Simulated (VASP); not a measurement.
A run of VASP 6.6.1:

Contents of POSCAR:

```
CsI
1.0
    6.6352541362      0.0000000000      0.0000000000
   -3.3176270681      5.7462986425      0.0000000000
    0.0000000000      0.0000000000      7.7314368001
Cs I
2 2
Direct
    0.3333333333      0.6666666667      0.2500000000
    0.6666666667      0.3333333333      0.7500000000
    0.6666666667      0.3333333333      0.2500000000
    0.3333333333      0.6666666667      0.7500000000
```

The input INCAR.step1:

```
SYSTEM = CsI
PREC = Accurate
ENCUT = 400
EDIFF = 1E-5
ISMEAR = 0
SIGMA = 0.01
LREAL = .False.
LASPH = .True.
NELM = 120
ALGO = Normal
ISIF = 2
LWAVE = .True.
LCHARG = .False.
NBANDS = 24
GGA = PE
GGA_COMPAT = .False.
```

The input INCAR.step2:

```
SYSTEM = CsI
PREC = Accurate
ENCUT = 400
EDIFF = 1E-6
ISMEAR = 0
SIGMA = 0.01
LREAL = .False.
LASPH = .True.
NELM = 120
ALGO = Normal
ISIF = 2
LWAVE = .False.
LCHARG = .False.
GGA = PE
LHFCALC = .True.
HFSCREEN = 0.2079
PRECFOCK = Normal
NBANDS = 24
ISTART = 1
GGA_COMPAT = .False.
```

KPOINTS

```
regular mesh
0
Gamma
  3 3 2
  0 0 0
```

Potentials or basis: VASP PAW PBE potentials, release 64 (Cs_sv, I).

Launch:

```bash
$ cat potpaw_PBE.64/Cs_sv/POTCAR potpaw_PBE.64/I/POTCAR > POTCAR
$ cp INCAR.step1 INCAR
$ mpirun -np 1 vasp_std > vasp.out
$ cp INCAR.step2 INCAR
$ mpirun -np 1 vasp_std > vasp.out
```

Hardware: 1 thread of Intel(R) Xeon(R) Platinum 8259CL CPU @ 2.50GHz (Skylake/Cascade Lake), on a shared host.

**Question.** Estimate the wall time of this run.

**Answer.** It took 14 min on 1 thread of Intel(R) Xeon(R) Platinum 8259CL CPU @ 2.50GHz (Skylake/Cascade Lake) (shared host), peak memory 0.47 GiB. Counts: k points 6.
